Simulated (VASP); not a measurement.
A run of VASP 6.6.1 is set up as follows.

Contents of INCAR:

```
PREC     = Accurate       # precision mode
ENCUT    = 520            # plane-wave cutoff, eV
EDIFF    = 1E-6           # SCF threshold, eV
ISMEAR   = -1             # smearing method
SIGMA    = 0.08           # smearing width, eV
LREAL    = False          # projectors in reciprocal space
LASPH    = True           # aspherical terms in the spheres
NELM     = 150            # most SCF steps
ALGO     = Normal         # electronic algorithm
ISIF     = 2              # what is computed and relaxed
LWAVE    = False          # write WAVECAR
LCHARG   = False          # write CHGCAR
ISPIN    = 2              # spin polarisation
MAGMOM   = 7 7            # initial moments
LORBIT   = 11             # projections on sites
LMAXMIX  = 6              # l up to which the mixer works
GGA      = PS             # functional
NBANDS   = 29             # bands
```

Contents of KPOINTS:

```
Automatic mesh
0
Gamma
  17 17 9
```

File POSCAR:

```
Gd
1.0
    2.5674702778      0.0000000000      0.0000000000
   -1.2837351389      2.2234944841      0.0000000000
    0.0000000000      0.0000000000      4.3992213333
Gd
2
Direct
    0.3333333333      0.6666666667      0.2500000000
    0.6666666667      0.3333333333      0.7500000000
```

Potentials or basis: VASP PAW PBE potentials, release 64 (Gd).

The run is started by

```sh
$ cat potpaw_PBE.64/Gd/POTCAR > POTCAR
$ mpirun -np 1 vasp_std > vasp.out
```

Question: What does it give for the pressure?

Answer: 143.3 GPa.

Question: Estimate the net moment.

Answer: 12.86 μB per cell.

Question: Predict the site moments.

Answer: Gd +6.28 μB.

Stress tensor (GPa, compression positive):
```
143.64   0.00   0.00
  0.00 143.64   0.00
  0.00   0.00 142.68
```

Caveat: the cell stands under pressure; the PAW data sets were made with another functional, which shifts forces and pressure a little. The state reached can hang on the start; a lower one may exist.

Time and hardware: the PBEsol single point behind this (2 atoms in its input) took 6.4 min on one MPI rank of Intel Xeon 8481C. The host was shared with other jobs, which can slow a run.
